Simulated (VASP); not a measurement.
# TiO2 (Immm) in VASP: single point with HSE06

Aim: the single point of TiO2 with HSE06.

All numbers are computed with VASP 6.6.1; they aren't measurements. Logs are shortened: lines on timing, memory, paths and dates and some standing lists are left out, and cuts for length are marked.

## Step 1: The cell of the first run

Symmetry: Immm, No. 71, orthorhombic system. The conventional cell has a = 3.322 Å, b = 3.457 Å, c = 4.794 Å, α = 90.00°, β = 90.00°, γ = 90.00°. Ti (site symmetry mmm) has 8 O at 2.05 to 2.10 Å within 2.7 Å. O (site symmetry mm2) has 4 Ti at 2.05 to 2.10 Å and 6 O at 2.38 to 2.42 Å within 2.7 Å.

## Step 2: Single point, HSE06 (shear xy strain -4.0%)

Contents of POSCAR:

```
TiO2
1.0
   -0.0479365451      2.3968272525      2.3968272525
    2.3968272525     -0.0479365451      2.3968272525
    2.3488907075      2.3488907075      0.0000000000
Ti O
1 2
Direct
    0.0000000000      0.0000000000      0.0000000000
    0.2522379158      0.2522379158      0.2477620842
    0.7477620842      0.7477620842      0.7522379158
```

Contents of INCAR.step1:

```
SYSTEM = TiO2
PREC = Accurate
ENCUT = 520
EDIFF = 1E-5
ISMEAR = 0
SIGMA = 0.01
LREAL = .FALSE.
LASPH = .TRUE.
NELM = 100
ALGO = Normal
ISIF = 2
LWAVE = .TRUE.
NBANDS = 19
GGA = PE
KPAR = 2
```

Contents of INCAR.step2:

```
SYSTEM = TiO2
PREC = Accurate
ENCUT = 520
EDIFF = 1E-6
ISMEAR = 0
SIGMA = 0.01
LREAL = .FALSE.
LASPH = .TRUE.
NELM = 100
ALGO = Normal
ISIF = 2
LWAVE = .FALSE.
LCHARG = .TRUE.
GGA = PE
LHFCALC = .TRUE.
HFSCREEN = 0.2079
PRECFOCK = Normal
LVHAR = .TRUE.
NBANDS = 19
ISTART = 1
KPAR = 2
```

Contents of KPOINTS:

```
Automatic mesh
0
G
  6 6 6
  0 0 0
```

Potentials or basis: VASP PAW PBE potentials, release 64 (Ti_sv, O).

The run is started by

```console
cat potpaw_PBE.64/Ti_sv/POTCAR potpaw_PBE.64/O/POTCAR > POTCAR
cp INCAR.step1 INCAR
mpirun -np 2 vasp_std > vasp.out
cp INCAR.step2 INCAR
mpirun -np 2 vasp_std > vasp.out
```

OUTCAR:

```text
SYSTEM = TiO2
   PREC = Accurate
   ENCUT = 520
   EDIFF = 1E-6
   ISMEAR = 0
   LREAL = .FALSE.
   LASPH = .TRUE.
   NELM = 100
   ISIF = 2
   GGA = PE
   LHFCALC = .TRUE.
   HFSCREEN = 0.2079
   PRECFOCK = Normal
   ISTART = 1

 ion  position               nearest neighbor table
   1  0.000  0.000  0.000-   2 2.05   3 2.05   3 2.05   2 2.05   3 2.10   3 2.10   2 2.10   2 2.10

   2  0.252  0.252  0.248-   1 2.05   1 2.05   1 2.10   1 2.10
   3  0.748  0.748  0.752-   1 2.05   1 2.05   1 2.10   1 2.10

  LATTYP: Found a body centered orthorhombic cell.
 ALAT       =     3.3218330951
 B/A-ratio  =     1.0408163265
 C/A-ratio  =     1.4430750636

  Lattice vectors:

 A1 = (   0.0479365451,  -2.3968272525,  -2.3968272525)
 A2 = (  -0.0479365450,   2.3968272526,  -2.3968272525)
 A3 = (   2.3968272525,  -0.0479365451,   2.3968272525)

Analysis of symmetry for initial positions (statically):
=====================================================================
 Subroutine PRICEL returns:
 Original cell was already a primitive cell.

 Routine SETGRP: Setting up the symmetry group for a
 body centered orthorhombic supercell.

 Subroutine GETGRP returns: Found  8 space group operations
 (whereof  8 operations were pure point group operations)
 out of a pool of  8 trial point group operations.

The static configuration has the point symmetry D_2h.

Analysis of symmetry for dynamics (positions and initial velocities):
=====================================================================
 Subroutine PRICEL returns:
 Original cell was already a primitive cell.

 Routine SETGRP: Setting up the symmetry group for a
 body centered orthorhombic supercell.

 Subroutine GETGRP returns: Found  8 space group operations
 (whereof  8 operations were pure point group operations)
 out of a pool of  8 trial point group operations.

The dynamic configuration has the point symmetry D_2h.

 Subroutine INISYM returns: Found  8 space group operations
 (whereof  8 operations are pure point group operations),
 and found     1 'primitive' translations

----------------------------------------------------------------------------------------

                                     Primitive cell

  volume of cell :      27.5275

  direct lattice vectors                    reciprocal lattice vectors
    -0.047936545  2.396827253  2.396827253    -0.204518735  0.204518735  0.208609110
     2.396827253 -0.047936545  2.396827253     0.204518735 -0.204518735  0.208609110
     2.348890707  2.348890707  0.000000000     0.212866439  0.212866439 -0.208609110

  length of vectors
     3.389964553  3.389964553  3.321833095     0.356614059  0.356614059  0.366254013

  position of ions in fractional coordinates (direct lattice)
     0.000000000  0.000000000  0.000000000
     0.252237916  0.252237916  0.247762084
     0.747762084  0.747762084  0.752237916

  ion indices of the primitive-cell ions
   primitive index   ion index
                 1           1
                 2           2
                 3           3

----------------------------------------------------------------------------------------

 KPOINTS: Automatic mesh

Automatic generation of k-mesh.
 Grid dimensions read from file:
 generate k-points for:    6    6    6

 Generating k-lattice:

  Cartesian coordinates                     Fractional coordinates (reciprocal lattice)
    -0.034086456  0.034086456  0.034768185     0.166666667 -0.000000000  0.000000000
     0.034086456 -0.034086456  0.034768185    -0.000000000  0.166666667  0.000000000
     0.035477740  0.035477740 -0.034768185     0.000000000  0.000000000  0.166666667

  Length of vectors
     0.059435676  0.059435676  0.061042336

  Shift w.r.t. Gamma in fractional coordinates (k-lattice)
     0.000000000  0.000000000  0.000000000

 Subroutine IBZKPT returns following result:
 ===========================================

 Found     46 irreducible k-points:

 Following reciprocal coordinates:
            Coordinates               Weight
  0.000000  0.000000  0.000000      1.000000
  0.166667  0.000000  0.000000      4.000000
  0.333333 -0.000000  0.000000      4.000000
  0.500000  0.000000  0.000000      2.000000
  0.166667  0.166667  0.000000      2.000000
  0.333333  0.166667  0.000000      4.000000
[... 16 lines left out ...]
 -0.166667  0.333333  0.166667      4.000000
  0.500000  0.500000  0.166667      4.000000
 [... further k-points ...]
   k-points           NKPTS =     46   k-points in BZ     NKDIM =    216   number of bands    NBANDS=     19
   number of dos      NEDOS =    301   number of ions     NIONS =      3
   total plane-waves  NPLWV =  21952
   dimension x,y,z NGX =    28 NGY =   28 NGZ =   28
   dimension x,y,z NGXF=    56 NGYF=   56 NGZF=   56
   ions per type =               1   2
   NGX,Y,Z   is equivalent  to a cutoff of  13.73, 13.73, 14.01 a.u.
   NGXF,Y,Z  is equivalent  to a cutoff of  27.46, 27.46, 28.03 a.u.
 SYSTEM =  TiO2
   PREC   = accura    normal or accurate (medium, high low for compatibility)
   ISTART =      1    job   : 0-new  1-cont  2-samecut
   ICHARG =      0    charge: 1-file 2-atom 10-const
   ISPIN  =      1    spin polarized calculation?
   LNONCOLLINEAR =      F non collinear calculations
   LSORBIT =      F    spin-orbit coupling
   LASPH  =      T    aspherical Exc in radial PAW
   ENCUT  =  520.0 eV  38.22 Ry    6.18 a.u.   6.30  6.30  6.18*2*pi/ulx,y,z
   NELM   =    100;   NELMIN=  2; NELMDL=  0     # of ELM steps
   EDIFF  = 0.1E-05   stopping-criterion for ELM
   LREAL  =      F    real-space projection
   EDIFFG = 0.1E-04   stopping-criterion for IOM
   NSW    =      0    number of steps for IOM
   IBRION =     -1    ionic relax: 0-MD 1-quasi-New 2-CG
   NFREE  =      0    steps in history (QN), initial steepest desc. (CG)
   ISIF   =      2    stress and relaxation
   ISYM   =      3    0-nonsym 1-usesym 2-fastsym
   POTIM  = 0.5000    time-step for ionic-motion
   TEBEG  =    0.0;   TEEND  =   0.0 temperature during run
   PSTRESS=    0.0 pullay stress
   NELECT =      24.0000    total number of electrons
   NUPDOWN=      -1.0000    fix difference up-down
   EMIN   =  10.00;   EMAX   =-10.00  energy-range for DOS
   EFERMI =   0.00;   METHOD = LEGACY
   ISMEAR =     0;   SIGMA  =   0.01  broadening in eV -4-tet -1-fermi 0-gaus
   EFERMI_NEDOS =   21; number of points for ismear=-14 and -15
   IALGO  =     38    algorithm
   IMIX   =      1    mixing-type and parameters
     AMIX     =   0.40;   BMIX     =  1.00
     AMIX_MAG =   1.60;   BMIX_MAG =  1.00
  volume/ion in A,a.u.               =       9.18        61.92
  Fermi-wavevector in a.u.,A,eV,Ry     =   1.563951  2.955439 33.279064  2.445942
  Thomas-Fermi vector in A             =   2.666646
   LORBIT       =      0    0 simple, 1 ext, 2 COOP (PROOUT), +10 PAW based schemes
   GGA     = PE    functional components
   LHFCALC =     T    Hartree Fock is set to
   PRECFOCK=normal    Normal, Fast or Accurate (Low or Medium for compatibility)
   ENCUT4O =  -1.0   cutoff for four orbital integrals eV
   NKREDX  =     1    reduce k-point grid by
   NKREDY  =     1    reduce k-point grid by
   NKREDZ  =     1    reduce k-point grid by
   AEXX    =    0.2500 exact exchange contribution
   HFSCREEN=    0.2079 screening length (either q_TF or 0.3 A-1)
   HFSCREENC=   0.2079 screening length for correlation (either q_TF or 0.3 A-1)
   ENCUTFOCK=  -1.0 apply spherical cutoff to Coloumb kernel
   IVDW    =     0    specifies the selected vdW correction
   LEPSILON=     F    determine dielectric tensor
   LRPA    =     F    only Hartree local field effects (RPA)
 non-spin polarized calculation
 Gauss-broadening in eV      SIGMA  =   0.01
  energy-cutoff  :      520.00
  volume of cell :       27.53
 maximum number of plane-waves:       756
 NGX is ok and might be reduce to    28

 number of electron      23.9999999 magnetization

 Free energy of the ion-electron system (eV)
  ---------------------------------------------------
  ext. energy  EPLUGINS =         0.00000000
  ---------------------------------------------------
  free energy    TOTEN  =       -32.25756597 eV

  energy without entropy =      -32.25756597  energy(sigma->0) =      -32.25756597

 E-fermi :   6.7513     XC(G=0): -10.0246

 val. band max:        6.6166113539   @ k =   0.5000   0.5000   0.0000
 cond. band min:       9.2135684420   @ k =   0.0000   0.0000   0.0000
 fundamental gap:      2.5969570881
 Fermi energy:         6.7512746609

 k-point     1 :       0.0000    0.0000    0.0000
  band No.  band energies     occupation
      1     -55.6479      2.00000
      2     -30.0512      2.00000
      3     -30.0494      2.00000
      4     -30.0484      2.00000
      5     -15.0530      2.00000
      6     -10.9415      2.00000
[... 11 lines left out ...]
     18      15.7173      0.00000
     19      21.7010      0.00000

 k-point     2 :       0.1667    0.0000    0.0000
  band No.  band energies     occupation
      1     -55.6423      2.00000
      2     -30.1187      2.00000
      3     -30.0602      2.00000
      4     -30.0564      2.00000
      5     -14.7179      2.00000
      6     -11.3295      2.00000
[... 11 lines left out ...]
     18      16.6705      0.00000
     19      21.9082      0.00000

 k-point     3 :       0.3333   -0.0000    0.0000
  band No.  band energies     occupation
      1     -55.6311      2.00000
      2     -30.2545      2.00000
      3     -30.0781      2.00000
      4     -30.0711      2.00000
      5     -13.9358      2.00000
      6     -12.0940      2.00000
[... 11 lines left out ...]
     18      18.1478      0.00000
     19      22.2924      0.00000

 k-point     4 :       0.5000    0.0000    0.0000
  band No.  band energies     occupation
      1     -55.6255      2.00000
      2     -30.3206      2.00000
      3     -30.0870      2.00000
      4     -30.0785      2.00000
      5     -13.3449      2.00000
      6     -12.6231      2.00000
[... 407 lines left out ...]
     18      19.5377      0.00000
     19      23.7580      0.00000

 k-point    23 :      -0.1667    0.3333    0.1667
  band No.  band energies     occupation
      1     -55.6228      2.00000
      2     -30.2468      2.00000
      3     -30.1645      2.00000
      4     -30.1103      2.00000
      5     -13.3928      2.00000
      6     -12.4067      2.00000
[... 11 lines left out ...]
     18      19.0359      0.00000
     19      22.9162      0.00000

 k-point    24 :       0.5000    0.5000    0.1667
  band No.  band energies     occupation
      1     -55.6169      2.00000
      2     -30.3028      2.00000
      3     -30.1655      2.00000
      4     -30.1285      2.00000
      5     -13.0441      2.00000
      6     -12.5804      2.00000
[... 11 lines left out ...]
     18      19.5242      0.00000
     19      23.0558      0.00000

 [... further k-points ...]

------------------------ aborting loop because EDIFF is reached ----------------------------------------

  FORCE on cell =-STRESS in cart. coord.  units (eV):
  Direction    XX          YY          ZZ          XY          YZ          ZX
  --------------------------------------------------------------------------------------
  -------------------------------------------------------------------------------------
  Total       -0.4690311     -0.4690311     -0.4716775      0.2819862      0.0000000      0.0000000
  in kB      -27.2989386    -27.2989386    -27.4529693     16.4123958      0.0000000      0.0000000
  external PRESSURE =     -27.3502822 kB  Pullay stress =       0.0000000 kB

 VOLUME and BASIS-vectors are now :
 -----------------------------------------------------------------------------
  energy-cutoff  :      520.00
  volume of cell :       27.53
      direct lattice vectors                 reciprocal lattice vectors
    -0.047936545  2.396827253  2.396827253    -0.204518735  0.204518735  0.208609110
     2.396827253 -0.047936545  2.396827253     0.204518735 -0.204518735  0.208609110
     2.348890707  2.348890707  0.000000000     0.212866439  0.212866439 -0.208609110

 POSITION                                       TOTAL-FORCE (eV/Angst)
 -----------------------------------------------------------------------------------
      0.00000      0.00000      0.00000         0.000000     -0.000000     -0.000000
      1.17445      1.17445      1.20914         0.000000      0.000000     -0.020266
      3.52334      3.52334      3.58451        -0.000000     -0.000000      0.020266
 -----------------------------------------------------------------------------------
    total drift:                                0.000000     -0.000000      0.000000

  FREE ENERGIE OF THE ION-ELECTRON SYSTEM (eV)
  ---------------------------------------------------
  free  energy   TOTEN  =       -32.2575659749 eV

  energy  without entropy=      -32.2575659749  energy(sigma->0) =      -32.25756597
```

Run time: 2.6 h. Hardware: 2 MPI ranks of Intel Xeon Platinum 8259CL at 2.50GHz (Skylake/Cascade Lake), shared host; peak memory 0.27 GiB.

What came out:

```yaml
Free_energy: -32.2576 eV
Pressure: -2.7 GPa
Largest_force: 0.020 eV/Å
Band_gap_on_the_k_mesh: 2.60 eV (least direct gap 3.32 eV)
```

Forces in eV/Å, atoms in the order of the input:
```
Ti   0.000  0.000  0.000
O    0.000  0.000 -0.020
O    0.000  0.000  0.020
```

Caveat: the cell differs from its parent crystal (shear xy strain -4.0%); the structure was generated, so it needn't be the stable form of TiO2; the PAW data sets were made with another functional, which shifts forces and pressure a little. A k mesh can miss the band edges.
